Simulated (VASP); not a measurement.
# Zr3H in VASP: further runs, part 2 of 2

VASP 6.6.1.

## (3) Single point, LDA

Contents of INCAR:

```
SYSTEM = Zr3H
ALGO     = Normal         ! electronic algorithm
DIPOL    = 0.5 0.5 0.343
EDIFF    = 1E-6           ! SCF threshold, eV
ENCUT    = 400            ! plane-wave cutoff, eV
GGA      = CA             ! functional
GGA_COMPAT= .FALSE.      
IDIPOL   = 3            
ISIF     = 2              ! what is computed and relaxed
ISMEAR   = 0              ! smearing method
LASPH    = .TRUE.         ! aspherical terms in the spheres
LCHARG   = .FALSE.        ! write CHGCAR
LDIPOL   = .TRUE.       
LREAL    = .FALSE.        ! projectors in reciprocal space
LWAVE    = .FALSE.        ! write WAVECAR
NBANDS   = 26             ! bands
NELM     = 120            ! most SCF steps
NELMDL   = -8           
PREC     = Accurate       ! precision mode
SIGMA    = 0.1            ! smearing width, eV
```

Contents of KPOINTS:

```
k-points
0
G
  9 9 1
  0 0 0
```

Contents of POSCAR:

```
Zr3H
1.0
    3.1232946755      0.0000000000      0.0000000000
    0.0000000000      3.1232946755      0.0000000000
    0.0000000000      0.0000000000     21.1739130820
Zr H
3 1
Direct
    0.5000000000      0.5000000000      0.1889117040
    0.0000000000      0.0000000000      0.2874811557
    0.5000000000      0.5000000000      0.3860369621
    1.0000000000      1.0000000000      0.5093018489
```

Potentials or basis: VASP PAW LDA potentials, release 64 (Zr_sv, H).

The run is started by

```console
> cat potpaw_LDA.64/Zr_sv/POTCAR potpaw_LDA.64/H/POTCAR > POTCAR
> mpirun -np 1 vasp_std > vasp.out
```

OUTCAR:

```text
SYSTEM = Zr3H
   EDIFF = 1E-6
   ENCUT = 400
   GGA = CA
   ISIF = 2
   ISMEAR = 0
   LASPH = .TRUE.
   LREAL = .FALSE.
   NELM = 120
   NELMDL = -8
   PREC = Accurate

 ion  position               nearest neighbor table
   1  0.500  0.500  0.189-   2 3.04   2 3.04   2 3.04   2 3.04
   2  0.000  0.000  0.287-   3 3.04   3 3.04   3 3.04   3 3.04   1 3.04   1 3.04   1 3.04   1 3.04

   3  0.500  0.500  0.386-   2 3.04   2 3.04   2 3.04   2 3.04
   4  0.000  0.000  0.509-

  LATTYP: Found a simple tetragonal cell.
 ALAT       =     3.1232946755
 C/A-ratio  =     6.7793517045

  Lattice vectors:

 A1 = (   3.1232946755,   0.0000000000,   0.0000000000)
 A2 = (   0.0000000000,   3.1232946755,   0.0000000000)
 A3 = (   0.0000000000,   0.0000000000,  21.1739130820)

Analysis of symmetry for initial positions (statically):
=====================================================================
 Subroutine PRICEL returns:
 Original cell was already a primitive cell.

 Routine SETGRP: Setting up the symmetry group for a
 simple tetragonal supercell.

 Subroutine GETGRP returns: Found  8 space group operations
 (whereof  8 operations were pure point group operations)
 out of a pool of 16 trial point group operations.

The static configuration has the point symmetry C_4v.

Analysis of symmetry for dynamics (positions and initial velocities):
=====================================================================
 Subroutine PRICEL returns:
 Original cell was already a primitive cell.

 Routine SETGRP: Setting up the symmetry group for a
 simple tetragonal supercell.

 Subroutine GETGRP returns: Found  8 space group operations
 (whereof  8 operations were pure point group operations)
 out of a pool of 16 trial point group operations.
[... 115 lines left out ...]
     AMIX_MAG =   1.60;   BMIX_MAG =  1.00
  volume/ion in A,a.u.               =      51.64       348.47
  Fermi-wavevector in a.u.,A,eV,Ry     =   0.922854  1.743941 11.587534  0.851660
  Thomas-Fermi vector in A             =   2.048427
   LORBIT       =      0    0 simple, 1 ext, 2 COOP (PROOUT), +10 PAW based schemes
   GGA     = CA    functional components
   LHFCALC =     F    Hartree Fock is set to
   AEXX    =    0.0000 exact exchange contribution
   IVDW    =     0    specifies the selected vdW correction
   LEPSILON=     F    determine dielectric tensor
   LRPA    =     F    only Hartree local field effects (RPA)
 non-spin polarized calculation
 Gauss-broadening in eV      SIGMA  =   0.10
  energy-cutoff  :      400.00
  volume of cell :      206.55
 maximum number of plane-waves:      3781
   NGX = 11   NGY = 11   NGZ = 69

 dipolmoment           0.000000      0.000000     -0.333636 electrons x Angstroem

 number of electron      36.9999997 magnetization

 dipolmoment           0.000000      0.000000      0.103001 electrons x Angstroem

 Free energy of the ion-electron system (eV)
  ---------------------------------------------------
  ext. energy  EPLUGINS =         0.00000000
  ---------------------------------------------------
  free energy    TOTEN  =       -27.77517541 eV

  energy without entropy =      -27.74272295  energy(sigma->0) =      -27.75894918

 E-fermi :  -0.2364     XC(G=0):  -5.0242

 val. band max:       -0.2474734306   @ k =   0.2222   0.1111   0.0000
 cond. band min:      -0.2209180007   @ k =   0.3333   0.3333   0.0000
 fundamental gap:      0.0265554299
 Fermi energy:        -0.2363523388

 k-point     1 :       0.0000    0.0000    0.0000
  band No.  band energies     occupation
      1     -49.0908      2.00000
      2     -48.7980      2.00000
      3     -48.2485      2.00000
      4     -27.4699      2.00000
      5     -27.1603      2.00000
      6     -26.9282      2.00000
[... 424 lines left out ...]
     25       3.5405      0.00000
     26       3.8257      0.00000

------------------------ aborting loop because EDIFF is reached ----------------------------------------

 vacuum level on the upper side and lower side of the slab       (xc-potential included)         0.780        -1.097

  FORCE on cell =-STRESS in cart. coord.  units (eV):
  Direction    XX          YY          ZZ          XY          YZ          ZX
  --------------------------------------------------------------------------------------
  -------------------------------------------------------------------------------------
  Total       -2.1836632     -2.1836632     -2.7728448      0.0000000      0.0000000      0.0000000
  in kB      -16.9382757    -16.9382757    -21.5084488      0.0000000      0.0000000      0.0000000
  external PRESSURE =     -18.4616667 kB  Pullay stress =       0.0000000 kB

 VOLUME and BASIS-vectors are now :
 -----------------------------------------------------------------------------
  energy-cutoff  :      400.00
  volume of cell :      206.55
      direct lattice vectors                 reciprocal lattice vectors
     3.123294675  0.000000000  0.000000000     0.320174721  0.000000000  0.000000000
     0.000000000  3.123294675  0.000000000     0.000000000  0.320174721  0.000000000
     0.000000000  0.000000000 21.173913082     0.000000000  0.000000000  0.047227926

 POSITION                                       TOTAL-FORCE (eV/Angst)
 -----------------------------------------------------------------------------------
      1.56165      1.56165      4.00000        -0.000000      0.000000     -0.016653
      0.00000      0.00000      6.08710         0.000000     -0.000000     -0.431865
      1.56165      1.56165      8.17391        -0.000000      0.000000      1.826492
      0.00000      0.00000     10.78391        -0.000000     -0.000000     -1.377974
 -----------------------------------------------------------------------------------
    total drift:                                0.000000      0.000000     -0.000133

  FREE ENERGIE OF THE ION-ELECTRON SYSTEM (eV)
  ---------------------------------------------------
  free  energy   TOTEN  =       -27.7751754135 eV

  energy  without entropy=      -27.7427229473  energy(sigma->0) =      -27.75894918

 vacuum level on the upper side and lower side of the slab         5.655         3.681
```

stdout:

```text
POSCAR found type information on POSCAR ZrH
 POSCAR found :  2 types and       4 ions
 scaLAPACK will be used
 LDA part: xc-table for (Slater(with rela. corr.)+CA(PZ))
 , standard interpolation
 POSCAR, INCAR and KPOINTS ok, starting setup
 FFT: planning ... GRIDC
 FFT: planning ... GRID_SOFT
 FFT: planning ... GRID
 WAVECAR not read
 entering main loop
```

Wall time 94 s (1 thread of Intel Xeon 8481C, shared host); peak memory 0.21 GiB.

What came out:

```
Free energy            : -27.7752 eV
Largest force          : 1.826 eV/Å
Band gap on the k mesh : zero (an odd number of electrons rules out a gap without spin polarisation)
```

Forces on the atoms (eV/Å):
```
Zr   0.000  0.000 -0.017
Zr   0.000  0.000 -0.432
Zr   0.000  0.000  1.826
H    0.000  0.000 -1.378
```

The gap in the log of VASP goes by the Fermi energy; the results here count the filled bands.